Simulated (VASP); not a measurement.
# Pb (Fm-3m) in VASP: notebook, part 2 of 2

VASP 6.6.1. Earlier steps stand in the parts before.

### 3 Single point, PBE

Contents of INCAR:

```
PREC = Accurate ; ENCUT = 500
EDIFF = 1E-6 ; ISMEAR = 1
SIGMA = 0.1 ; LREAL = False
LASPH = True ; NELM = 120
ALGO = Normal ; ISIF = 2
LWAVE = False ; LCHARG = True
GGA = PE ; LELF = True
LVHAR = True ; NBANDS = 13
GGA_COMPAT = False
```

Contents of KPOINTS:

```
regular mesh
0
Gamma
  14 14 14
```

Contents of POSCAR:

```
Pb
1.0
    0.0000000000      2.5195444346      2.5195444346
    2.5195444346      0.0000000000      2.5195444346
    2.5195444346      2.5195444346      0.0000000000
Pb
1
Direct
    0.0000000000      0.0000000000      0.0000000000
```

Potentials or basis: VASP PAW PBE potentials, release 64 (Pb_d).

On the command line:

```bash
cat potpaw_PBE.64/Pb_d/POTCAR > POTCAR
mpirun -np 1 vasp_std > vasp.out
```

OUTCAR:

```text
PREC = Accurate
   ENCUT = 500
   EDIFF = 1E-6
   ISMEAR = 1
   LREAL = False
   LASPH = True
   NELM = 120
   ISIF = 2
   GGA = PE

 ion  position               nearest neighbor table
   1  0.000  0.000  0.000-

  LATTYP: Found a face centered cubic cell.
 ALAT       =     5.0390888692

  Lattice vectors:

 A1 = (   0.0000000000,   2.5195444346,   2.5195444346)
 A2 = (   2.5195444346,   0.0000000000,   2.5195444346)
 A3 = (   2.5195444346,   2.5195444346,   0.0000000000)

Analysis of symmetry for initial positions (statically):
=====================================================================
 Subroutine PRICEL returns:
 Original cell was already a primitive cell.

 Routine SETGRP: Setting up the symmetry group for a
 face centered cubic supercell.

 Subroutine GETGRP returns: Found 48 space group operations
 (whereof 48 operations were pure point group operations)
 out of a pool of 48 trial point group operations.

The static configuration has the point symmetry O_h .

Analysis of symmetry for dynamics (positions and initial velocities):
=====================================================================
 Subroutine PRICEL returns:
 Original cell was already a primitive cell.

 Routine SETGRP: Setting up the symmetry group for a
 face centered cubic supercell.

 Subroutine GETGRP returns: Found 48 space group operations
 (whereof 48 operations were pure point group operations)
 out of a pool of 48 trial point group operations.

The dynamic configuration has the point symmetry O_h .

 Subroutine INISYM returns: Found 48 space group operations
 (whereof 48 operations are pure point group operations),
 and found     1 'primitive' translations

----------------------------------------------------------------------------------------

                                     Primitive cell

  volume of cell :      31.9887

  direct lattice vectors                    reciprocal lattice vectors
     0.000000000  2.519544435  2.519544435    -0.198448574  0.198448574  0.198448574
     2.519544435  0.000000000  2.519544435     0.198448574 -0.198448574  0.198448574
     2.519544435  2.519544435  0.000000000     0.198448574  0.198448574 -0.198448574

  length of vectors
     3.563173910  3.563173910  3.563173910     0.343723013  0.343723013  0.343723013

  position of ions in fractional coordinates (direct lattice)
     0.000000000  0.000000000  0.000000000

  ion indices of the primitive-cell ions
   primitive index   ion index
                 1           1

----------------------------------------------------------------------------------------

 KPOINTS: regular mesh

Automatic generation of k-mesh.
 Grid dimensions read from file:
 generate k-points for:   14   14   14

 Generating k-lattice:

  Cartesian coordinates                     Fractional coordinates (reciprocal lattice)
    -0.014174898  0.014174898  0.014174898     0.071428571  0.000000000  0.000000000
     0.014174898 -0.014174898  0.014174898     0.000000000  0.071428571  0.000000000
     0.014174898  0.014174898 -0.014174898     0.000000000  0.000000000  0.071428571

  Length of vectors
     0.024551644  0.024551644  0.024551644

  Shift w.r.t. Gamma in fractional coordinates (k-lattice)
     0.000000000  0.000000000  0.000000000

 Subroutine IBZKPT returns following result:
 ===========================================

 Found    104 irreducible k-points:

 Following reciprocal coordinates:
            Coordinates               Weight
  0.000000  0.000000  0.000000      1.000000
  0.071429  0.000000  0.000000      8.000000
  0.142857  0.000000  0.000000      8.000000
  0.214286  0.000000  0.000000      8.000000
  0.285714  0.000000  0.000000      8.000000
  0.357143  0.000000  0.000000      8.000000
[... 16 lines left out ...]
  0.214286  0.142857  0.000000     24.000000
  0.285714  0.142857  0.000000     24.000000
 [... further k-points ...]
   k-points           NKPTS =    104   k-points in BZ     NKDIM =    104   number of bands    NBANDS=     13
   number of dos      NEDOS =    301   number of ions     NIONS =      1
   total plane-waves  NPLWV =  21952
   dimension x,y,z NGX =    28 NGY =   28 NGZ =   28
   dimension x,y,z NGXF=    56 NGYF=   56 NGZF=   56
   ions per type =               1
   NGX,Y,Z   is equivalent  to a cutoff of  13.06, 13.06, 13.06 a.u.
   NGXF,Y,Z  is equivalent  to a cutoff of  26.13, 26.13, 26.13 a.u.
 SYSTEM =  unknown system
   PREC   = accura    normal or accurate (medium, high low for compatibility)
   ISTART =      0    job   : 0-new  1-cont  2-samecut
   ICHARG =      2    charge: 1-file 2-atom 10-const
   ISPIN  =      1    spin polarized calculation?
   LNONCOLLINEAR =      F non collinear calculations
   LSORBIT =      F    spin-orbit coupling
   LASPH  =      T    aspherical Exc in radial PAW
   ENCUT  =  500.0 eV  36.75 Ry    6.06 a.u.   6.50  6.50  6.50*2*pi/ulx,y,z
   NELM   =    120;   NELMIN=  2; NELMDL= -5     # of ELM steps
   EDIFF  = 0.1E-05   stopping-criterion for ELM
   LREAL  =      F    real-space projection
   EDIFFG = 0.1E-04   stopping-criterion for IOM
   NSW    =      0    number of steps for IOM
   IBRION =     -1    ionic relax: 0-MD 1-quasi-New 2-CG
   NFREE  =      0    steps in history (QN), initial steepest desc. (CG)
   ISIF   =      2    stress and relaxation
   ISYM   =      2    0-nonsym 1-usesym 2-fastsym
   POTIM  = 0.5000    time-step for ionic-motion
   TEBEG  =    0.0;   TEEND  =   0.0 temperature during run
   PSTRESS=    0.0 pullay stress
   NELECT =      14.0000    total number of electrons
   NUPDOWN=      -1.0000    fix difference up-down
   EMIN   =  10.00;   EMAX   =-10.00  energy-range for DOS
   EFERMI =   0.00;   METHOD = LEGACY
   ISMEAR =     1;   SIGMA  =   0.10  broadening in eV -4-tet -1-fermi 0-gaus
   EFERMI_NEDOS =   21; number of points for ismear=-14 and -15
   IALGO  =     38    algorithm
   IMIX   =      4    mixing-type and parameters
     AMIX     =   0.40;   BMIX     =  1.00
     AMIX_MAG =   1.60;   BMIX_MAG =  1.00
  volume/ion in A,a.u.               =      31.99       215.87
  Fermi-wavevector in a.u.,A,eV,Ry     =   1.242946  2.348827 21.019831  1.544914
  Thomas-Fermi vector in A             =   2.377278
   LORBIT       =      0    0 simple, 1 ext, 2 COOP (PROOUT), +10 PAW based schemes
   GGA     = PE    functional components
   LHFCALC =     F    Hartree Fock is set to
   AEXX    =    0.0000 exact exchange contribution
   IVDW    =     0    specifies the selected vdW correction
   LEPSILON=     F    determine dielectric tensor
   LRPA    =     F    only Hartree local field effects (RPA)
 non-spin polarized calculation
 Methfessel and Paxton  Order N= 1 SIGMA  =   0.10
  energy-cutoff  :      500.00
  volume of cell :       31.99
 maximum number of plane-waves:       869
 NGX is ok and might be reduce to    28

 number of electron      14.0000003 magnetization

 Free energy of the ion-electron system (eV)
  ---------------------------------------------------
  ext. energy  EPLUGINS =         0.00000000
  ---------------------------------------------------
  free energy    TOTEN  =        -3.56775941 eV

  energy without entropy =       -3.56773839  energy(sigma->0) =       -3.56775240

 E-fermi :   6.6987     XC(G=0):  -9.9308

 val. band max:        6.6656131539   @ k =   0.3571   0.2143   0.0000
 cond. band min:       6.6995448417   @ k =   0.3571   0.2857   0.0000
 fundamental gap:      0.0339316878
 Fermi energy:         6.6987145357

 k-point     1 :       0.0000    0.0000    0.0000
  band No.  band energies     occupation
      1     -10.3402      2.00000
      2     -10.3402      2.00000
      3     -10.3402      2.00000
      4     -10.2216      2.00000
      5     -10.2216      2.00000
      6      -4.7055      2.00000
      7      13.6992      0.00000
      8      13.6992      0.00000
      9      13.6992      0.00000
     10      16.4221      0.00000
     11      17.3602      0.00000
     12      18.7967      0.00000
     13      18.7967      0.00000
[... 353 lines left out ...]
 k-point    24 :       0.2857    0.1429    0.0000
  band No.  band energies     occupation
      1     -10.3735      2.00000
      2     -10.2901      2.00000
      3     -10.2665      2.00000
      4     -10.2300      2.00000
      5     -10.1620      2.00000
      6      -3.3597      2.00000
      7       7.8155     -0.00000
      8      11.2003      0.00000
      9      11.3850      0.00000
     10      14.9887      0.00000
     11      16.4883      0.00000
     12      19.9027      0.00000
     13      20.8023      0.00000

 [... further k-points ...]

------------------------ aborting loop because EDIFF is reached ----------------------------------------

  FORCE on cell =-STRESS in cart. coord.  units (eV):
  Direction    XX          YY          ZZ          XY          YZ          ZX
  --------------------------------------------------------------------------------------
  -------------------------------------------------------------------------------------
  Total       -0.0002409     -0.0002409     -0.0002409     -0.0000000      0.0000000     -0.0000000
  in kB       -0.0120633     -0.0120633     -0.0120633     -0.0000000      0.0000000     -0.0000000
  external PRESSURE =      -0.0120633 kB  Pullay stress =       0.0000000 kB

 VOLUME and BASIS-vectors are now :
 -----------------------------------------------------------------------------
  energy-cutoff  :      500.00
  volume of cell :       31.99
      direct lattice vectors                 reciprocal lattice vectors
     0.000000000  2.519544435  2.519544435    -0.198448574  0.198448574  0.198448574
     2.519544435  0.000000000  2.519544435     0.198448574 -0.198448574  0.198448574
     2.519544435  2.519544435  0.000000000     0.198448574  0.198448574 -0.198448574

 POSITION                                       TOTAL-FORCE (eV/Angst)
 -----------------------------------------------------------------------------------
      0.00000      0.00000      0.00000        -0.000000      0.000000     -0.000000
 -----------------------------------------------------------------------------------
    total drift:                               -0.000000     -0.000000     -0.000000

  FREE ENERGIE OF THE ION-ELECTRON SYSTEM (eV)
  ---------------------------------------------------
  free  energy   TOTEN  =        -3.5677594069 eV

  energy  without entropy=       -3.5677383861  energy(sigma->0) =       -3.56775240
```

OSZICAR:

```text
N       E                     dE             d eps       ncg     rms          rms(c)
DAV:   1     0.105315796812E+03    0.10532E+03   -0.69205E+03  2735   0.120E+03
DAV:   2     0.166905346065E+01   -0.10365E+03   -0.10043E+03  2834   0.304E+02
DAV:   3    -0.345104564520E+01   -0.51201E+01   -0.50983E+01  3395   0.736E+01
DAV:   4    -0.357207776800E+01   -0.12103E+00   -0.12100E+00  3339   0.121E+01
DAV:   5    -0.357743025418E+01   -0.53525E-02   -0.53523E-02  3814   0.236E+00    0.480E-01
DAV:   6    -0.356945253900E+01    0.79777E-02   -0.12245E-02  3527   0.188E+00    0.244E-01
DAV:   7    -0.356775844171E+01    0.16941E-02   -0.53007E-03  3509   0.116E+00    0.891E-02
DAV:   8    -0.356776163019E+01   -0.31885E-05   -0.40846E-04  3437   0.320E-01    0.101E-02
DAV:   9    -0.356775991857E+01    0.17116E-05   -0.10364E-05  4031   0.519E-02    0.468E-03
DAV:  10    -0.356775940691E+01    0.51165E-06   -0.96593E-07  2954   0.953E-03
   1 F= -.35677594E+01 E0= -.35677524E+01  d E =-.210208E-04
```

Run time: 32 s. Hardware: 1 thread of Intel Xeon 8481C, shared host; peak memory 0.18 GiB.

What came out:

* Free energy: -3.5678 eV
* Pressure: 0.0 GPa
* Band gap on the k mesh: zero (bands 7 and 8 overlap by 8.45 eV)

Caveat: spin-orbit coupling is left out, which moves the levels of the heavy elements.

The gap in the log of VASP goes by the Fermi energy; the results here count the filled bands.